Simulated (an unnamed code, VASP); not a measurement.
**ZrSi2: VASP beside the unnamed code**

The input INCAR:

```
PREC = Accurate
ENCUT = 520
EDIFF = 1E-7
ISMEAR = 0
SIGMA = 0.1
LREAL = False
LASPH = True
NELM = 60
ALGO = Normal
ISIF = 2
LWAVE = False
LCHARG = True
GGA = PE
LELF = True
LVHAR = True
NBANDS = 52
```

File KPOINTS:

```
Automatic mesh
0
Gamma
  10 4 10
```

POSCAR

```
ZrSi2
1.0
    3.7051806666      0.0000000000      0.0000000000
    0.0000000000     14.7880262677      0.0000000000
    0.0000000000      0.0000000000      3.6790720131
Zr Si
4 8
Direct
    0.0000000000      0.1053334625      0.2500000000
    0.5000000000      0.3946665375      0.7500000000
    0.5000000000      0.6053334625      0.2500000000
    0.0000000000      0.8946665375      0.7500000000
    0.0000000000      0.4469000556      0.2500000000
    0.5000000000      0.0530999444      0.7500000000
    0.5000000000      0.2496876945      0.2500000000
    0.0000000000      0.2503123055      0.7500000000
    0.5000000000      0.9469000556      0.2500000000
    0.0000000000      0.5530999444      0.7500000000
    0.0000000000      0.7496876945      0.2500000000
    0.5000000000      0.7503123055      0.7500000000
```

Input for the unnamed code:

```yaml
crystal:
  lattice:
    - [3.705180664, 0.0, 0.0]
    - [0.0, 14.7880262711, 0.0]
    - [0.0, 0.0, 3.6790720101]
  atoms:
    - { symbol: Zr, position: [0.0, 0.1053334623, 0.25] }
    - { symbol: Zr, position: [0.5, 0.3946665377, 0.75] }
    - { symbol: Zr, position: [0.5, 0.6053334623, 0.25] }
    - { symbol: Zr, position: [0.0, 0.8946665377, 0.75] }
    - { symbol: Si, position: [0.0, 0.4469000551, 0.25] }
    - { symbol: Si, position: [0.5, 0.0530999449, 0.75] }
    - { symbol: Si, position: [0.5, 0.2496876946, 0.25] }
    - { symbol: Si, position: [0.0, 0.2503123054, 0.75] }
    - { symbol: Si, position: [0.5, 0.9469000551, 0.25] }
    - { symbol: Si, position: [0.0, 0.5530999449, 0.75] }
    - { symbol: Si, position: [0.0, 0.7496876946, 0.25] }
    - { symbol: Si, position: [0.5, 0.7503123054, 0.75] }
basis:
  ecutwfc: 420
kpoints:
  mp_grid: { grid: [10, 4, 10] }
hamiltonian:
  xc: pbe
scf:
  occupations: { method: gaussian, width: 0.1 }
output:
  forces: true
  stress: true
  eigenvalues: true
```

Alike in both runs: task single point; functional PBE; k mesh 10 × 4 × 10; occupations gaussian, width 0.1 eV; no spin polarisation.

|  | VASP | unnamed code |
| --- | --- | --- |
| version | VASP 6.6.1 | unnamed code |
| potentials or method | VASP PAW PBE potentials, release 64 (Zr_sv, Si) | scalar-relativistic, plane waves, PAW |
| plane-wave cutoff (eV) | 520 | 420 |
| valence electrons in the cell | 80 | 80 |

|  | VASP | unnamed code | unnamed code less VASP |
| --- | --- | --- | --- |
| gap on the k mesh at the Fermi level (eV) | none | none | - |
| pressure (GPa) | 0.0 | 0.0 | -0.02 |
| rms of the force components (eV/Å) | 0.004 | 0.001 | -0.0034 |

Atom by atom the forces differ by 0.004 eV/Å (rms over components). A gap of «none» marks a metal or a gap that the smearing closes.

Time and hardware:

- unnamed code: 70 s of wall time on 1 thread of an AMD EPYC 7R43 (Zen 3), started by `dft run input.yaml --threads 1 --pin off --max-ram 2560MiB --backend cpu --events-out ev --progress --plain --runs-dir out`.

Each run was timed once on a host shared with other jobs, which can slow it. A time includes anything else that the run computed. The unnamed code was a development build.
